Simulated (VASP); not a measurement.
# Hg3Se2S (P2) in VASP: single point with PBE+D3(BJ)

Aim: the single point of Hg3Se2S with PBE+D3(BJ).

Program: VASP 6.6.1. These are calculated values, not measurements. Logs are shortened: lines on timing, memory, paths and dates and some standing lists are left out, and cuts for length are marked.

## (1) The cell of the first run

Symmetry: P2, No. 3, monoclinic system. The conventional cell has a = 7.383 Å, b = 4.233 Å, c = 9.674 Å, α = 90.00°, β = 90.33°, γ = 90.00°. Within 3.5 Å of Hg (site symmetry 1) lie 5 Se at 2.54 to 3.33 Å and 1 S at 3.43 Å. Within 3.4 Å of Hg (site symmetry 1) lie 2 S at 2.43 to 3.05 Å and 4 Se at 2.55 to 3.36 Å. Within 3.5 Å of Hg (site symmetry 2) lie 2 Se at 2.52 Å and 4 S at 3.10 to 3.40 Å. Within 3.3 Å of Hg (site symmetry 2) lie 2 S at 2.43 Å and 4 Se at 3.08 to 3.28 Å. S (site symmetry 1) has 4 Hg at 2.43 to 3.10 Å within 3.2 Å. Within 3.4 Å of Se (site symmetry 1) lie 6 Hg at 2.52 to 3.32 Å. Se (site symmetry 2) has 6 Hg at 2.54 to 3.33 Å within 3.4 Å. Se (site symmetry 2) has 6 Hg at 2.55 to 3.36 Å within 3.4 Å.

## (2) Single point, PBE+D3(BJ)

INCAR reads:

```
SYSTEM = Hg3Se2S
PREC     = Accurate       ! precision mode
ENCUT    = 520            ! plane-wave cutoff, eV
EDIFF    = 1E-7           ! SCF threshold, eV
ISMEAR   = 0              ! smearing method
SIGMA    = 0.02           ! smearing width, eV
LREAL    = .FALSE.        ! projectors in reciprocal space
LASPH    = .TRUE.         ! aspherical terms in the spheres
NELM     = 60             ! most SCF steps
ALGO     = Normal         ! electronic algorithm
ISIF     = 2              ! what is computed and relaxed
LWAVE    = .FALSE.        ! write WAVECAR
LCHARG   = .FALSE.        ! write CHGCAR
GGA      = PE             ! functional
IVDW     = 12             ! dispersion correction
NBANDS   = 66             ! bands
```

KPOINTS reads:

```
regular mesh
0
G
  6 4 4
  0 0 0
```

POSCAR reads:

```
Hg3Se2S
1.0
    2.1162596084      3.6654691608      0.0000000000
   -6.3939214544      3.6915322758      0.0203955518
   -0.0250650570      0.0144713174      9.6738912869
Hg S Se
6 2 4
Direct
    0.1738419834      0.8433423149      0.3325474427
    0.6860657483      0.3442179510      0.3288151861
    0.1738419834      0.1566576851      0.6674525573
    0.6860657483      0.6557820490      0.6711848139
    0.6465815738      0.0000000000      0.0000000000
    0.1332837078      0.5000000000      0.0000000000
    0.0909723463      0.7481016877      0.8347031298
    0.0909723463      0.2518983123      0.1652968702
    0.5980419201      0.2630971427      0.8347415609
    0.5980419201      0.7369028573      0.1652584391
    0.8028750889      0.0000000000      0.5000000000
    0.3194156331      0.5000000000      0.5000000000
```

Potentials or basis: VASP PAW PBE potentials, release 64 (Hg, S, Se).

Started as:

```console
> cat potpaw_PBE.64/Hg/POTCAR potpaw_PBE.64/S/POTCAR potpaw_PBE.64/Se/POTCAR > POTCAR
> mpirun -np 1 vasp_std > vasp.out
```

OUTCAR:

```text
SYSTEM = Hg3Se2S
   PREC = Accurate
   ENCUT = 520
   EDIFF = 1E-7
   ISMEAR = 0
   LREAL = .FALSE.
   LASPH = .TRUE.
   NELM = 60
   ISIF = 2
   GGA = PE
   IVDW = 12
 IVDW          = 12

 ion  position               nearest neighbor table
   1  0.174  0.843  0.333-  11 2.54  10 2.54  10 3.03  12 3.06  11 3.33
   2  0.686  0.344  0.329-   8 2.43  12 2.55   8 3.05  11 3.07  10 3.32   6 3.87
   3  0.174  0.157  0.667-  11 2.54   9 2.54   9 3.03  12 3.06  11 3.33
   4  0.686  0.656  0.671-   7 2.43  12 2.55   7 3.05  11 3.07   9 3.32   6 3.87
   5  0.647  0.000  0.000-  10 2.52   9 2.52   8 3.10   7 3.10
   6  0.133  0.500  0.000-   8 2.43   7 2.43  10 3.08   9 3.08   9 3.28  10 3.28   2 3.87   4 3.87

   7  0.091  0.748  0.835-   6 2.43   4 2.43   4 3.05   5 3.10
   8  0.091  0.252  0.165-   6 2.43   2 2.43   2 3.05   5 3.10
   9  0.598  0.263  0.835-   5 2.52   3 2.54   3 3.03   6 3.08   6 3.28   4 3.32
  10  0.598  0.737  0.165-   5 2.52   1 2.54   1 3.03   6 3.08   6 3.28   2 3.32
  11  0.803  0.000  0.500-   3 2.54   1 2.54   4 3.07   2 3.07   1 3.33   3 3.33
  12  0.319  0.500  0.500-   4 2.55   2 2.55   3 3.06   1 3.06

  LATTYP: Found a simple monoclinic cell.
 ALAT       =     7.3830927183
 B/A-ratio  =     0.5732718490
 C/A-ratio  =     1.3102821476
 COS(beta)  =    -0.0057542597

  Lattice vectors:

 A1 = (  -6.3939214544,   3.6915322758,   0.0203955518)
 A2 = (   2.1162596084,   3.6654691608,   0.0000000000)
 A3 = (   0.0250650570,  -0.0144713174,  -9.6738912869)

Analysis of symmetry for initial positions (statically):
=====================================================================
 Subroutine PRICEL returns:
 Original cell was already a primitive cell.

 Routine SETGRP: Setting up the symmetry group for a
 simple monoclinic supercell.

 Subroutine GETGRP returns: Found  2 space group operations
 (whereof  2 operations were pure point group operations)
 out of a pool of  4 trial point group operations.

The static configuration has the point symmetry C_2 .

Analysis of symmetry for dynamics (positions and initial velocities):
=====================================================================
 Subroutine PRICEL returns:
 Original cell was already a primitive cell.

 Routine SETGRP: Setting up the symmetry group for a
 simple monoclinic supercell.

 Subroutine GETGRP returns: Found  2 space group operations
 (whereof  2 operations were pure point group operations)
 out of a pool of  4 trial point group operations.

The dynamic configuration has the point symmetry C_2 .
[... 132 lines left out ...]
   EMIN   =  10.00;   EMAX   =-10.00  energy-range for DOS
   EFERMI =   0.00;   METHOD = LEGACY
   ISMEAR =     0;   SIGMA  =   0.02  broadening in eV -4-tet -1-fermi 0-gaus
   EFERMI_NEDOS =   21; number of points for ismear=-14 and -15
   IALGO  =     38    algorithm
   IMIX   =      4    mixing-type and parameters
     AMIX     =   0.40;   BMIX     =  1.00
     AMIX_MAG =   1.60;   BMIX_MAG =  1.00
  volume/ion in A,a.u.               =      25.19       170.00
  Fermi-wavevector in a.u.,A,eV,Ry     =   1.161640  2.195182 18.359814  1.349408
  Thomas-Fermi vector in A             =   2.298210
   LORBIT       =      0    0 simple, 1 ext, 2 COOP (PROOUT), +10 PAW based schemes
   GGA     = PE    functional components
   LHFCALC =     F    Hartree Fock is set to
   AEXX    =    0.0000 exact exchange contribution
   IVDW    =    12    specifies the selected vdW correction
   LEPSILON=     F    determine dielectric tensor
   LRPA    =     F    only Hartree local field effects (RPA)
 non-spin polarized calculation
 Gauss-broadening in eV      SIGMA  =   0.02
  energy-cutoff  :      520.00
  volume of cell :      302.30
 maximum number of plane-waves:      8168
 NGX is ok and might be reduce to    32

 number of electron     108.0000006 magnetization

 Free energy of the ion-electron system (eV)
  ---------------------------------------------------
  ext. energy  EPLUGINS =         0.00000000
  ---------------------------------------------------
  free energy    TOTEN  =       -24.87899234 eV

  energy without entropy =      -24.87899234  energy(sigma->0) =      -24.87899234

 E-fermi :   2.3255     XC(G=0):  -9.6844

 val. band max:        2.1967084338   @ k =   0.0000   0.0000   0.5000
 cond. band min:       2.9946104799   @ k =   0.0000   0.0000   0.0000
 fundamental gap:      0.7979020461
 Fermi energy:         2.3254673702

 k-point     1 :       0.0000    0.0000    0.0000
  band No.  band energies     occupation
      1     -11.1620      2.00000
      2     -10.5364      2.00000
      3     -10.4341      2.00000
      4     -10.3782      2.00000
      5     -10.1246      2.00000
      6     -10.1119      2.00000
[... 1645 lines left out ...]
     65       7.8783      0.00000
     66       7.9500      0.00000

 [... further k-points ...]

------------------------ aborting loop because EDIFF is reached ----------------------------------------

 Edisp (eV)   -4.34670

 E8    (eV) :    -1.8713

  FORCE on cell =-STRESS in cart. coord.  units (eV):
  Direction    XX          YY          ZZ          XY          YZ          ZX
  --------------------------------------------------------------------------------------
  -------------------------------------------------------------------------------------
  Total       0.66665     0.65006     0.80897    -0.01436    -0.00461     0.00799
  in kB       3.53325     3.44534     4.28755    -0.07613    -0.02446     0.04236
  external pressure =        3.76 kB  Pullay stress =        0.00 kB

 VOLUME and BASIS-vectors are now :
 -----------------------------------------------------------------------------
  energy-cutoff  :      520.00
  volume of cell :      302.30
      direct lattice vectors                 reciprocal lattice vectors
     2.116259608  3.665469161  0.000000000     0.118132955  0.204612279  0.000000000
    -6.393921454  3.691532276  0.020395552    -0.117299877  0.067723115 -0.000405232
    -0.025065057  0.014471317  9.673891287     0.000247304 -0.000142781  0.103371873

 POSITION                                       TOTAL-FORCE (eV/Angst)
 -----------------------------------------------------------------------------------
     -5.03271      3.75525      3.23423         0.005969     -0.007180     -0.002260
     -0.75725      3.79020      3.18794         0.010560     -0.007615     -0.001622
     -0.65049      1.22518      6.46006        -0.009202      0.001579      0.002260
     -2.75795      4.94531      6.50634        -0.011875      0.005337      0.001622
      1.36833      2.37002      0.00000         0.005341      0.009250      0.000000
     -2.91490      2.33431      0.01020         0.004301      0.007449      0.000000
     -4.61170      3.10718      8.09009        -0.030720      0.052327     -0.002665
     -1.42224      1.26574      1.60420         0.060677     -0.000441      0.002665
     -0.43753      3.17542      8.08057        -0.037062      0.055558     -0.009096
     -3.45023      4.91480      1.61372         0.066646     -0.004317      0.009096
      1.68656      2.95015      4.83695        -0.033241     -0.057575      0.000000
     -2.53353      3.02381      4.84714        -0.031392     -0.054373      0.000000
 -----------------------------------------------------------------------------------
    total drift:                                0.000329      0.000570      0.000000

  FREE ENERGIE OF THE ION-ELECTRON SYSTEM (eV)
  ---------------------------------------------------
  free  energy   TOTEN  =       -29.2256896689 eV

  energy  without entropy=      -29.2256896689  energy(sigma->0) =      -29.22568967
```

OSZICAR:

```text
N       E                     dE             d eps       ncg     rms          rms(c)
DAV:   1     0.820249647056E+03    0.82025E+03   -0.50637E+04  5280   0.150E+03
DAV:   2     0.311164864413E+02   -0.78913E+03   -0.75608E+03  5686   0.360E+02
DAV:   3    -0.264198770958E+02   -0.57536E+02   -0.56704E+02  6178   0.923E+01
DAV:   4    -0.274400479513E+02   -0.10202E+01   -0.10161E+01  5888   0.113E+01
DAV:   5    -0.274555659165E+02   -0.15518E-01   -0.15512E-01  6210   0.135E+00    0.191E+01
DAV:   6    -0.248762531947E+02    0.25793E+01   -0.61191E+00  6488   0.167E+01    0.149E+01
DAV:   7    -0.249170122065E+02   -0.40759E-01   -0.26952E+00  5834   0.522E+00    0.625E+00
DAV:   8    -0.248838413754E+02    0.33171E-01   -0.35285E-01  6208   0.353E+00    0.893E-01
DAV:   9    -0.248786521357E+02    0.51892E-02   -0.53385E-02  6136   0.148E+00    0.249E-01
DAV:  10    -0.248789390435E+02   -0.28691E-03   -0.38977E-03  5794   0.214E-01    0.200E-01
DAV:  11    -0.248789264348E+02    0.12609E-04   -0.77209E-04  6662   0.128E-01    0.776E-02
DAV:  12    -0.248789916413E+02   -0.65206E-04   -0.20147E-04  5560   0.591E-02    0.458E-02
DAV:  13    -0.248789972469E+02   -0.56055E-05   -0.13039E-05  6014   0.222E-02    0.261E-02
DAV:  14    -0.248789919619E+02    0.52850E-05   -0.10345E-05  6348   0.210E-02    0.114E-02
DAV:  15    -0.248789923677E+02   -0.40583E-06   -0.54713E-06  5806   0.848E-03    0.205E-03
DAV:  16    -0.248789923411E+02    0.26617E-07   -0.28163E-07  4494   0.263E-03
   1 F= -.29225690E+02 E0= -.29225690E+02  d E =-.121355E-21
```

Wall time 17 min (1 thread of Oxide Virtual Turin-like, shared host); peak memory 0.73 GiB.

Results:

```yaml
Free_energy: -29.2257 eV
Pressure: 0.4 GPa
Largest_force: 0.067 eV/Å
Band_gap_on_the_k_mesh: 0.80 eV (least direct gap 0.81 eV)
Dispersion_energy_per_atom: -0.362 eV
```

Forces in eV/Å, atoms in the order of the input:
```
Hg   0.006 -0.007 -0.002
Hg   0.011 -0.008 -0.002
Hg  -0.009  0.002  0.002
Hg  -0.012  0.005  0.002
Hg   0.005  0.009  0.000
Hg   0.004  0.007  0.000
S   -0.031  0.052 -0.003
S    0.061  0.000  0.003
Se  -0.037  0.056 -0.009
Se   0.067 -0.004  0.009
Se  -0.033 -0.058  0.000
Se  -0.031 -0.054  0.000
```

Caveat: spin-orbit coupling is left out, which moves the levels of the heavy elements.
